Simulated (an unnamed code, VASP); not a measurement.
CaF2: VASP beside the unnamed code

```xyz
3
Lattice="0.0000 2.7104 2.8052 2.7104 0.0000 2.8052 2.7104 2.7104 0.0000" Properties=species:S:1:pos:R:3 pbc="T T T"
Ca    0.0000    0.0000    0.0000
F     1.3552    1.3552    1.4026
F     4.0656    4.0656    4.2079
```

Change from the starting cell: strain +0.0350 x Voigt [0, 0, 1, 0, 0, 0], atoms carried along.

Alike in both runs: task single point; functional PBEsol; k mesh 8 × 8 × 8; occupations gaussian, width 0.05 eV; no spin polarisation.

|  | VASP | unnamed code |
| --- | --- | --- |
| version | VASP 6.6.1 | unnamed code |
| potentials or method | VASP PAW PBE potentials, release 64 (Ca_sv, F), cutoff 600 eV | scalar-relativistic, plane waves, PAW |
| valence electrons in the cell | 24 | 24 |

```csv
,VASP,unnamed code,unnamed code less VASP
gap on the k mesh at the Fermi level (eV),6.94,6.96,+0.020
least direct gap on the mesh (eV),7.18,7.20,+0.019
pressure (GPa),-2.6,-2.8,-0.18
"traceless stress, the component that is largest in VASP (GPa)",-2.64,-2.67,-0.027
```

VASP's potentials were made for PBE, not for PBEsol.

Time and hardware:

- unnamed code: 0.66 s of wall time on 1 thread of an AMD EPYC 9R45 (Zen 5), started by `dft run input.yaml --threads 1 --pin off --max-ram 2560MiB --backend cpu --events-out ev --progress --plain --runs-dir out`.

Each run was timed once on a host shared with other jobs, which can slow it. A run may also have computed things that aren't shown. The unnamed code was a development build.
